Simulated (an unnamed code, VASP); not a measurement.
## Two plane-wave programs on GeMo2

Contents of INCAR:

```
PREC     = Accurate       # precision mode
ENCUT    = 600            # plane-wave cutoff, eV
EDIFF    = 1E-6           # SCF threshold, eV
ISMEAR   = 0              # smearing method
SIGMA    = 0.1            # smearing width, eV
LREAL    = F              # projectors in reciprocal space
LASPH    = T              # aspherical terms in the spheres
NELM     = 100            # most SCF steps
ALGO     = Fast           # electronic algorithm
ISIF     = 3              # what is computed and relaxed
LWAVE    = F              # write WAVECAR
LCHARG   = F              # write CHGCAR
GGA      = PE             # functional
IBRION   = 2              # ionic algorithm
NSW      = 100            # ionic steps
EDIFFG   = -0.01          # ionic threshold
```

KPOINTS

```
Automatic mesh
0
Gamma
  10 10 10
```

The input POSCAR:

```
GeMo2
1.0
   -3.0339770902      3.0339770902      2.5355849013
    3.0339770902     -3.0339770902      2.5355849013
    3.0339770902      3.0339770902     -2.5355849013
Ge Mo
2 4
Direct
    0.2500000000      0.2500000000      0.0000000000
    0.7500000000      0.7500000000      0.0000000000
    0.6467675398      0.1467675398      0.7935350796
    0.1467675398      0.3532324602      0.5000000000
    0.3532324602      0.8532324602      0.2064649204
    0.8532324602      0.6467675398      0.5000000000
```

Input for the unnamed code:

```yaml
crystal:
  lattice:
    - [-3.0339770902, 3.0339770902, 2.5355849013]
    - [3.0339770902, -3.0339770902, 2.5355849013]
    - [3.0339770902, 3.0339770902, -2.5355849013]
  atoms:
    - { symbol: Ge, position: [0.25, 0.25, 0.0] }
    - { symbol: Ge, position: [0.75, 0.75, 0.0] }
    - { symbol: Mo, position: [0.6467675398, 0.1467675398, 0.7935350796] }
    - { symbol: Mo, position: [0.1467675398, 0.3532324602, 0.5] }
    - { symbol: Mo, position: [0.3532324602, 0.8532324602, 0.2064649204] }
    - { symbol: Mo, position: [0.8532324602, 0.6467675398, 0.5] }
basis:
  ecutwfc: 420
kpoints:
  mp_grid: { grid: [10, 10, 10] }
hamiltonian:
  xc: pbe
scf:
  occupations: { method: gaussian, width: 0.1 }
output:
  forces: true
  stress: true
  eigenvalues: true
  write_density: true
  write_potential: true
  elf: true
  volumetric_format: npy
relax:
  adjacent_minimum: "off"
  f_tol: 0.01
  max_steps: 80
  cell: { stress_tol: 0.05 }
```

Change from the starting cell: species swapped into the Zr2Fe type (I4/mcm, No. 140).

Alike in both runs: task relaxation of cell and atoms; functional PBE; k mesh 10 × 10 × 10; occupations gaussian, width 0.1 eV; no spin polarisation.

```csv
,VASP,unnamed code
version,VASP 6.6.1,unnamed code
potentials or method,"VASP PAW PBE potentials, release 64 (Ge_d, Mo_sv)","scalar-relativistic, plane waves, PAW"
plane-wave cutoff (eV),600,420
valence electrons in the cell,84,84
```

```tsv
	VASP	unnamed code	unnamed code less VASP
gap on the k mesh at the Fermi level, each at its own relaxed structure (eV)	none	none	-
relaxed volume (Å³/atom)	15.57	15.54	-0.033
relaxed length of the cell vector where the two differ most in proportion (Å)	4.985	4.981	-0.0038
```

A gap of «none» marks a metal or a gap that the smearing closes.

Cost of the runs:

- unnamed code: 113 s of wall time on 1 thread of an Arm Neoverse V2, started by `dft run input.yaml --threads 1 --pin off --max-ram 2560MiB --backend cpu --events-out ev --progress --plain --runs-dir out`.

Each time is that of a single run on a host shared with other jobs, which can slow it. The unnamed code's time covers its whole relaxation, of 4 steps. The unnamed code was a development build.
